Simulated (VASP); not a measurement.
# Be7Te (P-6m2) in VASP: further runs

Runs on Be7Te. Level: PBE. Tasks: relaxation of cell and atoms.

All numbers are computed with VASP 6.6.1; they aren't measurements. Logs are shortened: lines on timing, memory, paths and dates and some standing lists are left out, and cuts for length are marked.

## Step 1: The cell of the first run

The structure is hexagonal, space group P-6m2 (No. 187). The conventional cell has a = 5.059 Å, b = 5.059 Å, c = 3.881 Å, α = 90.00°, β = 90.00°, γ = 120.00°. Be (site symmetry m) has 2 Be at 1.37 to 1.63 Å and 1 Te at 1.73 Å within 1.8 Å. Be (site symmetry -6m2) has 12 Be at 2.45 Å within 3.2 Å. Te (site symmetry -6m2) has 6 Be at 1.73 Å within 2.3 Å.

The cell was generated, and may not be a known phase.

## Step 2: Relaxation of cell and atoms, PBE

Input file INCAR:

```
PREC = Accurate ; ENCUT = 600
EDIFF = 1E-7 ; ISMEAR = 0
SIGMA = 0.2 ; LREAL = False
LASPH = True ; NELM = 120
ALGO = Normal ; ISIF = 3
LWAVE = False ; LCHARG = False
GGA = PE ; IBRION = 2
NSW = 36 ; EDIFFG = -0.08
GGA_COMPAT = False ; NELMIN = 4
```

Input file KPOINTS:

```
regular mesh
0
Gamma
  4 4 4
```

Input file POSCAR:

```
Be7Te
1.0
    5.0585589900      0.0000000000      0.0000000000
   -2.5292794900      4.3808405900      0.0000000000
    0.0000000000      0.0000000000      3.8812743500
Be Te
7 1
Direct
    0.6495849700      0.0282846200      0.5000000000
    0.9717153800      0.6213003500      0.5000000000
    0.3786996500      0.3504150300      0.5000000000
    0.9717153800      0.3504150300      0.5000000000
    0.3786996500      0.0282846200      0.5000000000
    0.6495849700      0.6213003500      0.5000000000
    0.6666666700      0.3333333300      0.0000000000
    0.3333333300      0.6666666700      0.5000000000
```

Potentials or basis: VASP PAW PBE potentials, release 64 (Be, Te).

Launch:

```
$ cat potpaw_PBE.64/Be/POTCAR potpaw_PBE.64/Te/POTCAR > POTCAR
$ mpirun -np 1 vasp_std > vasp.out
```

OUTCAR:

```text
PREC = Accurate
   ENCUT = 600
   EDIFF = 1E-7
   ISMEAR = 0
   LREAL = False
   LASPH = True
   NELM = 120
   ISIF = 3
   GGA = PE
   IBRION = 2
   NSW = 36
   EDIFFG = -0.08
   NELMIN = 4

 ion  position               nearest neighbor table
   1  0.650  0.028  0.500-   5 1.37   4 1.63   8 1.73   6 2.06
   2  0.972  0.621  0.500-   4 1.37   6 1.63   8 1.73   5 2.06
   3  0.379  0.350  0.500-   6 1.37   5 1.63   8 1.73   4 2.06
   4  0.972  0.350  0.500-   2 1.37   1 1.63   8 1.73   3 2.06
   5  0.379  0.028  0.500-   1 1.37   3 1.63   8 1.73   2 2.06
   6  0.650  0.621  0.500-   3 1.37   2 1.63   8 1.73   1 2.06
   7  0.667  0.333  0.000-
   8  0.333  0.667  0.500-   5 1.73   2 1.73   1 1.73   4 1.73   3 1.73   6 1.73

  LATTYP: Found a hexagonal cell.
 ALAT       =     5.0585589900
 C/A-ratio  =     0.7672687731

  Lattice vectors:

 A1 = (   5.0585589900,   0.0000000000,   0.0000000000)
 A2 = (  -2.5292794900,   4.3808405900,   0.0000000000)
 A3 = (   0.0000000000,   0.0000000000,   3.8812743500)

Analysis of symmetry for initial positions (statically):
=====================================================================
 Subroutine PRICEL returns:
 Original cell was already a primitive cell.

 Routine SETGRP: Setting up the symmetry group for a
 hexagonal supercell.

 Subroutine GETGRP returns: Found 12 space group operations
 (whereof 12 operations were pure point group operations)
 out of a pool of 24 trial point group operations.

The static configuration has the point symmetry D_3h.

Analysis of symmetry for dynamics (positions and initial velocities):
=====================================================================
 Subroutine PRICEL returns:
 Original cell was already a primitive cell.

 Routine SETGRP: Setting up the symmetry group for a
 hexagonal supercell.

 Subroutine GETGRP returns: Found 12 space group operations
 (whereof 12 operations were pure point group operations)
 out of a pool of 24 trial point group operations.

The dynamic configuration has the point symmetry D_3h.

 Subroutine INISYM returns: Found 12 space group operations
 (whereof 12 operations are pure point group operations),
 and found     1 'primitive' translations

----------------------------------------------------------------------------------------

                                     Primitive cell

  volume of cell :      86.0119

  direct lattice vectors                    reciprocal lattice vectors
     5.058558990  0.000000000  0.000000000     0.197684756  0.114133347  0.000000000
    -2.529279490  4.380840590  0.000000000     0.000000000  0.228266694  0.000000000
     0.000000000  0.000000000  3.881274350     0.000000000  0.000000000  0.257647337

  length of vectors
     5.058558990  5.058558986  3.881274350     0.228266694  0.228266694  0.257647337

  position of ions in fractional coordinates (direct lattice)
     0.649584970  0.028284620  0.500000000
     0.971715380  0.621300350  0.500000000
     0.378699650  0.350415030  0.500000000
     0.971715380  0.350415030  0.500000000
     0.378699650  0.028284620  0.500000000
     0.649584970  0.621300350  0.500000000
     0.666666670  0.333333330  0.000000000
     0.333333330  0.666666670  0.500000000

  ion indices of the primitive-cell ions
   primitive index   ion index
                 1           1
                 2           2
                 3           3
                 4           4
                 5           5
                 6           6
                 7           7
                 8           8

----------------------------------------------------------------------------------------

 KPOINTS: regular mesh

Automatic generation of k-mesh.
 Grid dimensions read from file:
 generate k-points for:    4    4    4

 Generating k-lattice:

  Cartesian coordinates                     Fractional coordinates (reciprocal lattice)
     0.049421189  0.028533337  0.000000000     0.250000000  0.000000000  0.000000000
     0.000000000  0.057066674  0.000000000     0.000000000  0.250000000  0.000000000
     0.000000000  0.000000000  0.064411834     0.000000000  0.000000000  0.250000000

  Length of vectors
     0.057066674  0.057066674  0.064411834

  Shift w.r.t. Gamma in fractional coordinates (k-lattice)
     0.000000000  0.000000000  0.000000000

 Subroutine IBZKPT returns following result:
 ===========================================

 Found     12 irreducible k-points:

 Following reciprocal coordinates:
            Coordinates               Weight
  0.000000  0.000000  0.000000      1.000000
  0.250000  0.000000  0.000000      6.000000
  0.500000  0.000000  0.000000      3.000000
  0.250000  0.250000  0.000000      6.000000
  0.000000  0.000000  0.250000      2.000000
  0.250000  0.000000  0.250000     12.000000
  0.500000  0.000000  0.250000      6.000000
  0.250000  0.250000  0.250000     12.000000
  0.000000  0.000000  0.500000      1.000000
  0.250000  0.000000  0.500000      6.000000
  0.500000  0.000000  0.500000      3.000000
  0.250000  0.250000  0.500000      6.000000
   k-points           NKPTS =     12   k-points in BZ     NKDIM =     12   number of bands    NBANDS=     15
   number of dos      NEDOS =    301   number of ions     NIONS =      8
   total plane-waves  NPLWV =  51200
   dimension x,y,z NGX =    40 NGY =   40 NGZ =   32
   dimension x,y,z NGXF=    80 NGYF=   80 NGZF=   64
   ions per type =               7   1
   NGX,Y,Z   is equivalent  to a cutoff of  13.15, 13.15, 13.71 a.u.
   NGXF,Y,Z  is equivalent  to a cutoff of  26.29, 26.29, 27.41 a.u.
 SYSTEM =  unknown system
   PREC   = accura    normal or accurate (medium, high low for compatibility)
   ISTART =      0    job   : 0-new  1-cont  2-samecut
   ICHARG =      2    charge: 1-file 2-atom 10-const
   ISPIN  =      1    spin polarized calculation?
   LNONCOLLINEAR =      F non collinear calculations
   LSORBIT =      F    spin-orbit coupling
   LASPH  =      T    aspherical Exc in radial PAW
   ENCUT  =  600.0 eV  44.10 Ry    6.64 a.u.  10.10 10.10  7.75*2*pi/ulx,y,z
   NELM   =    120;   NELMIN=  4; NELMDL= -5     # of ELM steps
   EDIFF  = 0.1E-06   stopping-criterion for ELM
   LREAL  =      F    real-space projection
   EDIFFG = -.8E-01   stopping-criterion for IOM
   NSW    =     36    number of steps for IOM
   IBRION =      2    ionic relax: 0-MD 1-quasi-New 2-CG
   NFREE  =      1    steps in history (QN), initial steepest desc. (CG)
   ISIF   =      3    stress and relaxation
   ISYM   =      2    0-nonsym 1-usesym 2-fastsym
   POTIM  = 0.5000    time-step for ionic-motion
   TEBEG  =    0.0;   TEEND  =   0.0 temperature during run
   PSTRESS=    0.0 pullay stress
   NELECT =      20.0000    total number of electrons
   NUPDOWN=      -1.0000    fix difference up-down
   EMIN   =  10.00;   EMAX   =-10.00  energy-range for DOS
   EFERMI =   0.00;   METHOD = LEGACY
   ISMEAR =     0;   SIGMA  =   0.20  broadening in eV -4-tet -1-fermi 0-gaus
   EFERMI_NEDOS =   21; number of points for ismear=-14 and -15
   IALGO  =     38    algorithm
   IMIX   =      4    mixing-type and parameters
     AMIX     =   0.40;   BMIX     =  1.00
     AMIX_MAG =   1.60;   BMIX_MAG =  1.00
  volume/ion in A,a.u.               =      10.75        72.55
  Fermi-wavevector in a.u.,A,eV,Ry     =   1.006697  1.902381 13.788663  1.013438
  Thomas-Fermi vector in A             =   2.139455
   LORBIT       =      0    0 simple, 1 ext, 2 COOP (PROOUT), +10 PAW based schemes
   GGA     = PE    functional components
   LHFCALC =     F    Hartree Fock is set to
   AEXX    =    0.0000 exact exchange contribution
   IVDW    =     0    specifies the selected vdW correction
   LEPSILON=     F    determine dielectric tensor
   LRPA    =     F    only Hartree local field effects (RPA)
 conjugate gradient relaxation of ions
 non-spin polarized calculation
 Gauss-broadening in eV      SIGMA  =   0.20
  energy-cutoff  :      600.00
  volume of cell :       86.01
 maximum number of plane-waves:      2884
   NGX = 21   NGY = 21   NGZ = 15

--------------------------------------- Ionic step        1  -------------------------------------------

 number of electron      20.0000000 magnetization

 Free energy of the ion-electron system (eV)
  ---------------------------------------------------
  ext. energy  EPLUGINS =         0.00000000
  ---------------------------------------------------
  free energy    TOTEN  =         9.92943265 eV

  energy without entropy =       10.02852876  energy(sigma->0) =        9.97898070

------------------------ aborting loop because EDIFF is reached ----------------------------------------

  FORCE on cell =-STRESS in cart. coord.  units (eV):
  Direction    XX          YY          ZZ          XY          YZ          ZX
  --------------------------------------------------------------------------------------
  -------------------------------------------------------------------------------------
  Total      108.9764869    108.9764868    -10.1597519      0.0000001      0.0000000     -0.0000000
  in kB     2029.9473512   2029.9473494   -189.2496451      0.0000023      0.0000000     -0.0000000
  external PRESSURE =    1290.2150185 kB  Pullay stress =       0.0000000 kB
[... 541 lines left out ...]
 k-point    12 :       0.2500    0.2500    0.5000
  band No.  band energies     occupation
      1      -9.1720      2.00000
      2      -2.7083      2.00000
      3      -2.5669      2.00000
      4      -2.3212      2.00000
      5      -0.0590      2.00000
      6       0.4685      2.00000
      7       1.1717      2.00000
      8       1.5026      2.00000
      9       2.2075      2.00000
     10       2.9273      1.98982
     11       3.0711      1.87953
     12       3.5177      0.10850
     13       4.2970      0.00000
     14       4.6193      0.00000
     15       5.7552      0.00000

[... ionic steps 4 to 20 ...]

--------------------------------------- Ionic step       21  -------------------------------------------

 number of electron      20.0000000 magnetization

------------------------ aborting loop because EDIFF is reached ----------------------------------------

  FORCE on cell =-STRESS in cart. coord.  units (eV):
  Direction    XX          YY          ZZ          XY          YZ          ZX
  --------------------------------------------------------------------------------------
  -------------------------------------------------------------------------------------
  Total        2.7748791      2.7748791      2.2044414      0.0000000     -0.0000000      0.0000000
  in kB       41.0063791     41.0063791     32.5766122      0.0000001     -0.0000000      0.0000000
  external PRESSURE =      38.1964568 kB  Pullay stress =       0.0000000 kB
[... 69 lines left out ...]
  energy  without entropy=      -22.0418425294  energy(sigma->0) =      -22.06323475

--------------------------------------- Ionic step       23  -------------------------------------------

 number of electron      19.9999999 magnetization

 Free energy of the ion-electron system (eV)
  ---------------------------------------------------
  ext. energy  EPLUGINS =         0.00000000
  ---------------------------------------------------
  free energy    TOTEN  =       -22.08814487 eV

  energy without entropy =      -22.04608811  energy(sigma->0) =      -22.06711649

 E-fermi :   4.7791     XC(G=0):  -9.2464

 val. band max:        4.7458087532   @ k =   0.2500   0.0000   0.0000
 cond. band min:       4.8100392403   @ k =   0.0000   0.0000   0.5000
 fundamental gap:      0.0642304870
 Fermi energy:         4.7791039973

 k-point     1 :       0.0000    0.0000    0.0000
  band No.  band energies     occupation
      1     -10.2527      2.00000
      2      -3.1314      2.00000
      3      -3.0259      2.00000
      4      -3.0259      2.00000
      5      -0.4470      2.00000
      6      -0.4470      2.00000
      7       1.4380      2.00000
      8       4.4418      1.98293
      9       4.4418      1.98293
     10       4.8487      0.62242
     11       4.8487      0.62242
     12       5.1585      0.00731
[... 234 lines left out ...]
  FREE ENERGIE OF THE ION-ELECTRON SYSTEM (eV)
  ---------------------------------------------------
  free  energy   TOTEN  =       -22.0881448718 eV

  energy  without entropy=      -22.0460881149  energy(sigma->0) =      -22.06711649

 reached required accuracy - stopping structural energy minimisation
```

Wall time 9.1 min (1 thread of Intel Xeon 8481C, shared host); peak memory 0.24 GiB.

What came out:

| Quantity | Value |
| --- | --- |
| Free energy | -22.0881 eV |
| Relaxed volume | 14.24 Å³/atom |
| Relaxed cell | a = 6.986 Å, b = 6.986 Å, c = 2.695 Å, α = 90.00°, β = 90.00°, γ = 120.00° |
| Space group after relaxing (to 0.1 Å) | P-6m2 (No. 187) |
| Pressure after relaxing | -0.2 GPa |
| Largest force after relaxing | 0.058 eV/Å |
| Band gap on the k mesh | zero (bands 10 and 11 overlap by 1.02 eV) |

Forces in eV/Å, atoms in the order of the input:
```
Be   0.051 -0.028  0.000
Be  -0.002  0.058  0.000
Be  -0.049 -0.030  0.000
Be   0.049 -0.030  0.000
Be  -0.051 -0.028  0.000
Be   0.002  0.058  0.000
Be   0.000  0.000  0.000
Te   0.000  0.000  0.000
```

Stress tensor (GPa, compression positive):
```
-0.01  0.00  0.00
 0.00 -0.01  0.00
 0.00  0.00 -0.46
```

Final structure:
```xyz
8
Lattice="6.9865 0.0000 0.0000 -3.4932 6.0505 0.0000 0.0000 0.0000 2.6950" Properties=species:S:1:pos:R:3 pbc="T T T"
Be    4.6129    0.2019    1.3475
Be    4.5052    3.8939    1.3475
Be    1.3617    1.9546    1.3475
Be    5.6248    1.9546    1.3475
Be    2.3736    0.2019    1.3475
Be    2.4813    3.8939    1.3475
Be    3.4932    2.0168    0.0000
Te    0.0000    4.0336    1.3475
```

Caveat: the k points lie up to 0.58 Å⁻¹ apart in the final cell, too coarse for converged energies and pressures of a metal; the volume moved by over 15 % at a fixed basis, so the end points are rough; spin-orbit coupling is left out, which moves the levels of the heavy elements; the relaxation stopped at a loose force limit of 0.08 eV/Å, so its end isn't a converged minimum.

(Continued in part 2 of 3.)

The gap in the log of VASP goes by the Fermi energy; the results here count the filled bands.